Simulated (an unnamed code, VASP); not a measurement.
## TiPb2 in VASP and in the unnamed code

Contents of INCAR:

```
SYSTEM = TiPb2
PREC = Accurate
ENCUT = 500
EDIFF = 1E-6
ISMEAR = 0
SIGMA = 0.1
LREAL = .False.
LASPH = .True.
NELM = 120
ALGO = Normal
ISIF = 2
LWAVE = .False.
LCHARG = .False.
GGA = PE
NBANDS = 27
GGA_COMPAT = .False.
```

Contents of KPOINTS:

```
regular mesh
0
Gamma
  6 6 6
  0 0 0
```

File POSCAR:

```
TiPb2
1.0
    4.8747499343      0.0000000000      0.0000000000
   -2.4373749672      4.2216572803      0.0000000000
    0.0000000000      0.0000000000      3.4287245895
Ti Pb
1 2
Direct
    0.0000000000      0.0000000000      0.0000000000
    0.3333333333      0.6666666667      0.5000000000
    0.6666666667      0.3333333333      0.5000000000
```

Input for the unnamed code:

```yaml
crystal:
  lattice:
    - [4.8747499343, 0.0, 0.0]
    - [-2.4373749672, 4.2216572803, 0.0]
    - [0.0, 0.0, 3.4287245895]
  atoms:
    - { symbol: Ti, position: [0.0, 0.0, 0.0] }
    - { symbol: Pb, position: [0.3333333333, 0.6666666667, 0.5] }
    - { symbol: Pb, position: [0.6666666667, 0.3333333333, 0.5] }
basis:
  ecutwfc: 420
kpoints:
  mp_grid: { grid: [6, 6, 6] }
hamiltonian:
  xc: pbe
scf:
  occupations: { method: gaussian, width: 0.1 }
  lower_state_search: "off"
output:
  forces: true
  stress: true
  eigenvalues: true
```

Alike in both runs: task single point; functional PBE; k mesh 6 × 6 × 6; occupations gaussian, width 0.1 eV; no spin polarisation.

```csv
,VASP,unnamed code
version,VASP 6.6.1,unnamed code
potentials or method,"VASP PAW PBE potentials, release 64 (Ti_sv, Pb_d)","scalar-relativistic, plane waves, PAW"
plane-wave cutoff (eV),500,420
valence electrons in the cell,40,40
```

The unnamed code gave:

```
gap on the k mesh at the Fermi level (eV)                     : none
pressure (GPa)                                                : 11.0
traceless stress, the component that is largest in VASP (GPa) : -14.45
```

Question: What did VASP give for the same quantities?

Answer: gap on the k mesh at the Fermi level (eV): none; pressure (GPa): 11.0; traceless stress, the component that is largest in VASP (GPa): -14.42.

A gap of «none» marks a metal or a gap that the smearing closes. The functional is the same, so the differences come from potentials, cutoffs and numerics.

Neither program's run includes spin-orbit coupling.

Time and hardware:

|  | VASP | unnamed code |
| --- | --- | --- |
| wall time | not given | 2.3 s |
| run on | 1 core | 1 thread |
| processor | AMD EPYC 7R43 (Zen 3) | Arm Neoverse V2 |
| launch command | `mpirun -np 1 vasp_std > vasp.out` | `dft run input.yaml --threads 1 --pin off --max-ram 2560MiB --backend cpu --events-out ev --progress --plain --runs-dir out` |

Each time is that of a single run on a host shared with other jobs, which can slow it. A time includes anything else that the run computed. The unnamed code was a development build.
